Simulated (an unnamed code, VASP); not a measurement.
# Eu in VASP and in the unnamed code

```
CELL_PARAMETERS angstrom
-2.19737 2.19737 2.19737
2.19737 -2.19737 2.19737
2.19737 2.19737 -2.19737
ATOMIC_POSITIONS crystal
Eu 0.00000 0.00000 0.00000
```

Alike in both runs: task single point; functional r2SCAN; k mesh 14 × 14 × 14; occupations gaussian, width 0.05 eV; collinear spin.

```csv
,VASP,unnamed code
version,VASP 6.6.1,unnamed code
potentials or method,"VASP PAW PBE potentials, release 64 (Eu)","scalar-relativistic, plane waves, PAW"
plane-wave cutoff (eV),520,500
valence electrons in the cell,17,17
```

```csv
,VASP,unnamed code,unnamed code less VASP
gap on the k mesh at the Fermi level (eV),none,none,-
pressure (GPa),0.2,0.6,+0.41
net moment per atom (μB),7.77,7.79,+0.015
size of the moment on the site where the two differ most (μB),6.71,7.27,+0.558
```

VASP's potentials were made for PBE, not for r2SCAN. Site moments also hang on the region over which each program counts them. A gap of «none» marks a metal or a gap that the smearing closes. The unnamed code's warnings: stability check not made.

Neither program's run includes spin-orbit coupling.

Time and hardware:

- unnamed code: 54 s of wall time on 2 threads of an Intel Xeon at 2.5 GHz (Skylake/Cascade Lake), started by `dft run input.yaml --threads 2 --pin off --max-ram 5120MiB --backend cpu --events-out ev --progress --plain --runs-dir out`.

Each time is that of a single run on a shared host, so it is rough. A time includes anything else that the run computed. The unnamed code was a development build.
